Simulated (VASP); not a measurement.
# Mg2NCl (P1) in VASP: notebook, part 2 of 2

VASP 6.6.1.

## 3. Single point, PBE (dynamics (npt langevin) at 1800 K, volume x 1.06, from the last frame before)

Contents of INCAR:

```
PREC = Accurate ; ENCUT = 520
EDIFF = 1E-6 ; ISMEAR = -1
SIGMA = 0.1551 ; LREAL = Auto
LASPH = T ; NELM = 80
ALGO = Normal ; ISIF = 2
LWAVE = F ; LCHARG = F
GGA = PE ; NBANDS = 46
```

Contents of KPOINTS:

```
Automatic mesh
0
Gamma
  2 2 2
  0.5 0.5 0.5
```

Contents of POSCAR:

```
Mg2NCl
1.0
    3.3546120000     -5.8103590000      0.0000000000
   -3.3546120000     -5.8103590000      0.0000000000
    0.0000000000     -3.8735730000     -6.0631260000
Mg N Cl
8 4 4
Direct
    0.7209951204      0.7077879299      0.3456853775
    0.2584656668      0.7115034548      0.3407818013
    0.7046090856      0.1957365245      0.3519545858
    0.2624459165      0.1958516278      0.3444676888
    0.2147887770      0.3073270497      0.7018813398
    0.8239539542      0.2360916321      0.6629542253
    0.2992240906      0.7275782490      0.7017615995
    0.7696832061      0.8024109851      0.6439696289
    0.0166932619     -0.0364455214      0.4847474718
    0.5190562156     -0.0099873817      0.4701830376
    0.0415091213      0.4889456653      0.4901405645
    0.5020223199      0.4953646200      0.5203588050
    0.4574644195      0.4679932079      0.0354638845
   -0.0025303905      0.4694204640      0.0384936747
    0.4846090035     -0.0111201598     -0.0394741920
   -0.0235806046     -0.0469335289      0.0536714889
```

Potentials or basis: VASP PAW PBE potentials, release 64 (Mg, N, Cl).

Command:

```console
$ cat potpaw_PBE.64/Mg/POTCAR potpaw_PBE.64/N/POTCAR potpaw_PBE.64/Cl/POTCAR > POTCAR
$ mpirun -np 1 vasp_std > vasp.out
```

OUTCAR:

```text
PREC = Accurate
   ENCUT = 520
   EDIFF = 1E-6
   ISMEAR = -1
   LREAL = Auto
   LASPH = T
   NELM = 80
   ISIF = 2
   GGA = PE

 ion  position               nearest neighbor table
   1  0.721  0.708  0.346-  10 2.03  12 2.11  11 2.32  16 2.51   8 2.69  14 2.72   7 2.79   6 2.87
                             2 3.11  15 3.16   4 3.18   3 3.24   3 3.47   4 3.54   2 3.60
   2  0.258  0.712  0.341-   9 1.97  12 2.07  11 2.17  15 2.73   5 2.78  13 2.78   7 2.79  16 2.82
                             8 2.91   1 3.11   3 3.25   4 3.28   4 3.43   3 3.50   1 3.60
   3  0.705  0.196  0.352-  10 1.95   9 2.22  12 2.32   8 2.47  16 2.69  13 2.81  14 2.82   6 2.86
                             4 2.99   5 3.05   1 3.24   2 3.25   1 3.47   2 3.50
   4  0.262  0.196  0.344-  10 1.90  11 2.17   9 2.39  13 2.42   6 2.73  14 2.83   5 2.84   7 2.97
                             3 2.99  15 3.07   1 3.18   2 3.28   2 3.43   1 3.54
   5  0.215  0.307  0.702-  11 1.91  12 2.36  14 2.60  15 2.62  10 2.70   2 2.78   4 2.84  16 3.00
                             6 3.04   3 3.05   7 3.14   8 3.17   8 3.57   7 3.64
   6  0.824  0.236  0.663-   9 2.22  11 2.32  12 2.32   4 2.73   3 2.86   1 2.87  16 2.88  15 2.90
                             5 3.04  13 3.09   8 3.18   7 3.31   7 3.42   8 3.57
   7  0.299  0.728  0.702-  12 2.03  10 2.37   9 2.45  13 2.56   1 2.79   2 2.79  14 2.83  16 2.93
[... 780 lines left out ...]
     44      10.4372      0.00000
 [bands above 44 left out]

------------------------ aborting loop because EDIFF is reached ----------------------------------------

  FORCE on cell =-STRESS in cart. coord.  units (eV):
  Direction    XX          YY          ZZ          XY          YZ          ZX
  --------------------------------------------------------------------------------------
  -------------------------------------------------------------------------------------
  Total        3.5353426      3.4173658      4.0338809      0.0108255      0.6050479     -2.2504823
  in kB       23.9646031     23.1648877     27.3439846      0.0733816      4.1013654    -15.2550743
  external PRESSURE =      24.8244918 kB  Pullay stress =       0.0000000 kB

 VOLUME and BASIS-vectors are now :
 -----------------------------------------------------------------------------
  energy-cutoff  :      520.00
  volume of cell :      236.36
      direct lattice vectors                 reciprocal lattice vectors
     3.354612000 -5.810359000  0.000000000     0.149048534 -0.086053203  0.054977146
    -3.354612000 -5.810359000  0.000000000    -0.149048534 -0.086053203  0.054977146
     0.000000000 -3.873573000 -6.063126000     0.000000000  0.000000000 -0.164931423

 POSITION                                       TOTAL-FORCE (eV/Angst)
 -----------------------------------------------------------------------------------
      0.04430     -9.64078     -2.09593         1.061561      0.202515      0.356910
     -1.51977     -6.95591     -2.06620         0.161056      0.997654      0.489880
      1.70707     -6.59465     -2.13394        -0.628490     -1.983462      1.157190
      0.22340     -3.99719     -2.08855        -1.597332      1.396753      0.589314
     -0.31043     -5.75247     -4.25560         1.657159     -1.322104     -0.614103
      1.97205     -8.72725     -4.01958        -0.711553      0.379854      0.288335
[... 8 lines left out ...]
     -1.69163    -12.28217     -5.82379         0.351705     -0.222465     -0.165816
      0.07834    -11.41891     -0.32542        -0.383056     -0.175471      1.373801
 -----------------------------------------------------------------------------------
    total drift:                                0.001176     -0.001885      0.001588

  FREE ENERGIE OF THE ION-ELECTRON SYSTEM (eV)
  ---------------------------------------------------
  free  energy   TOTEN  =       -68.6004695482 eV

  energy  without entropy=      -68.6001329340  energy(sigma->0) =      -68.60030124
```

Run time: 7.1 min. Hardware: 1 thread of AMD EPYC 7R13, shared host; peak memory 0.36 GiB.

What came out:

```
Free energy            : -68.6005 eV
Pressure               : 2.5 GPa
Largest force          : 2.935 eV/Å
Band gap on the k mesh : 2.72 eV, direct
```

Forces in eV/Å, atoms in the order of the input:
```
Mg   1.062  0.203  0.357
Mg   0.161  0.998  0.490
Mg  -0.628 -1.983  1.157
Mg  -1.597  1.397  0.589
Mg   1.657 -1.322 -0.614
Mg  -0.712  0.380  0.288
Mg  -0.840 -0.175  0.340
Mg   1.378  0.419 -0.923
N   -1.557 -2.171 -1.217
N    0.966  0.374 -2.392
N   -1.466  2.104 -0.575
N    1.388  0.493  0.168
Cl   0.586 -1.002  0.741
Cl  -0.366  0.684  0.383
Cl   0.352 -0.222 -0.166
Cl  -0.383 -0.175  1.374
```

Levels at points of the mesh, in eV from the valence-band top:
```csv
k point,band 28,band 29,band 30,band 31,band 32,band 33,band 34,band 35,band 36,band 37
"(0.25, 0.25, 0.25)",-0.82,-0.67,-0.64,-0.47,-0.04,2.73,3.58,3.69,3.79,4.31
```

Caveat: the k points lie up to 0.57 Å⁻¹ apart; forces of over 1 eV/Å act on the atoms, so gaps and moduli don't describe the material at rest. A k mesh can miss the band edges.

## 4. Single point, PBE (dynamics (npt langevin) at 1800 K, volume x 1.06, from the last frame before)

Contents of INCAR:

```
SYSTEM = Mg2NCl
  PREC = Accurate
  ENCUT = 520
  EDIFF = 1E-7
  ISMEAR = -1
  SIGMA = 0.1551
  LREAL = Auto
  LASPH = .True.
  NELM = 60
  ALGO = Normal
  ISIF = 2
  LWAVE = .False.
  LCHARG = .False.
  GGA = PE
  NBANDS = 46
```

KPOINTS is that of step 3.

Contents of POSCAR:

```
Mg2NCl
1.0
    3.3661690000     -5.8303750000      0.0000000000
   -3.3661690000     -5.8303750000      0.0000000000
    0.0000000000     -3.8869170000     -6.0840120000
Mg N Cl
8 4 4
Direct
    0.7205249180      0.7090418344      0.3551258610
    0.2503345773      0.7183906968      0.3371081451
    0.7200669206      0.2359141641      0.3394023549
    0.2421551184      0.2244011078      0.3208494658
    0.2390341329      0.3113908684      0.6862744518
    0.7771048306      0.2870334765      0.6448443889
    0.2760573141      0.7552539914      0.6968436288
    0.7809893973      0.7891102016      0.6418996215
    0.0313140272     -0.0029394520      0.5143684792
    0.5166116905     -0.0272938591      0.4908783875
   -0.0067724877      0.4668344524      0.5070412419
    0.5080201330      0.4748842447      0.5180727783
    0.4685277903      0.5102473237      0.0175800113
    0.0040318513      0.4911832688      0.0048426926
    0.4993481233      0.0077964513     -0.0386751374
   -0.0217475586     -0.0330521009      0.0348280049
```

Command:

```console
$ cat potpaw_PBE.64/Mg/POTCAR potpaw_PBE.64/N/POTCAR potpaw_PBE.64/Cl/POTCAR > POTCAR
$ mpirun -np 1 vasp_std > vasp.out
```

It took 8.5 min on 1 thread of AMD EPYC 7R13, shared host; peak memory 0.36 GiB.

The run converged. Its results:

```yaml
Free_energy: -69.3971 eV
Pressure: -0.1 GPa
Largest_force: 2.697 eV/Å
Band_gap_on_the_k_mesh: 2.64 eV, indirect (least direct gap 2.65 eV)
```

Forces in eV/Å, atoms in the order of the input:
```
Mg   0.078  0.166  1.224
Mg  -0.691  0.088  0.387
Mg   0.812  1.202  0.418
Mg   0.645  0.221 -0.945
Mg   1.233  0.803  0.067
Mg   1.712  0.159 -2.015
Mg  -0.566 -0.822  0.606
Mg   0.168 -0.514 -0.632
N   -0.150  2.209  0.754
N   -1.144 -0.974 -0.352
N   -0.656 -2.616  0.044
N   -1.658  0.297  0.787
Cl   0.606 -0.208 -0.102
Cl  -0.164  0.514 -0.017
Cl   0.071 -0.011 -0.413
Cl  -0.297 -0.513  0.186
```

Stress tensor (GPa, compression positive):
```
-0.41  0.64 -0.80
 0.64 -0.27  0.88
-0.80  0.88  0.45
```

Levels at points of the mesh, in eV from the valence-band top:
```csv
k point,band 30,band 31,band 32,band 33,band 34,band 35
"(0.25, 0.25, 0.25)",-0.62,-0.52,-0.12,2.65,3.53,3.62
```

Caveat: the k points lie up to 0.57 Å⁻¹ apart; forces of over 1 eV/Å act on the atoms, so gaps and moduli don't describe the material at rest. A k mesh can miss the band edges.

## 5. Summary

```csv
cell,gap on the mesh (eV),pressure (GPa),largest force (eV/Å)
"a = 6.703, b = 6.703, c = 7.188 Å, angles 62.2, 62.2, 60.0°, 16 atoms",2.08,4.8,3.53
"a = 6.709, b = 6.709, c = 7.195 Å, angles 62.2, 62.2, 60.0°, 16 atoms",2.72,2.5,2.94
"a = 6.732, b = 6.732, c = 7.220 Å, angles 62.2, 62.2, 60.0°, 16 atoms",2.64,-0.1,2.70
```

Alike in all rows: task single point; level PBE; potentials or basis VASP PAW PBE potentials, release 64 (Mg, N, Cl); no spin polarisation; k mesh 2 × 2 × 2, shifted; cutoff (eV) 520; smearing fermi-dirac 0.1551 eV.

Caveats: all runs use coarse meshes; forces of over 1 eV/Å act on the atoms, so gaps and moduli don't describe the material at rest.

Absolute energies hang on the potentials; compare differences alone.
